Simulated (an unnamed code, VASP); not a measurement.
NaI in VASP and in the unnamed code

```
Na I
1.0
     0.00000    3.63390    3.37271
     3.63390    0.00000    3.37271
     3.63390    3.63390    0.00000
Na I
1 1
Direct
  0.00000 0.00000 0.00000
  0.25000 0.25000 0.25000
```

Change from the starting cell: epitaxial_xy strain +2.6%.

Alike in both runs: task single point; functional HSE06; k mesh 4 × 4 × 4; no spin polarisation.

|  | VASP | unnamed code |
| --- | --- | --- |
| version | VASP 6.6.1 | unnamed code |
| potentials or method | VASP PAW PBE potentials, release 64 (Na_pv, I) | plane waves, PAW |
| plane-wave cutoff (eV) | 520 | 420 |
| occupations | gaussian, width 0.01 eV | fixed |
| valence electrons in the cell | 14 | 26 |

|  | VASP | unnamed code | unnamed code less VASP |
| --- | --- | --- | --- |
| gap on the k mesh at the Fermi level (eV) | 4.74 | 4.75 | +0.014 |
| pressure (GPa) | 0.1 | 0.1 | -0.01 |
| traceless stress, the component that is largest in VASP (GPa) | 0.05 | 0.05 | +0.002 |

VASP's potentials hold 14 valence electrons a cell and the unnamed code's 26, so a difference there can come from the potentials and not from the codes. The unnamed code's warnings: stress exchange threshold loose, stress scf threshold loose.

Spin-orbit coupling is off throughout.

Run times:

- unnamed code: 24 s of wall time on 4 threads (processor not recorded), started by `dft run input.yaml --threads 4 --pin off --max-ram 3686MiB --backend cpu --events-out ev --progress --plain --runs-dir out`.

Each run was timed once on a shared host, so it is rough. A time includes anything else that the run computed. The unnamed code was a development build. These times show the scale of the cost.
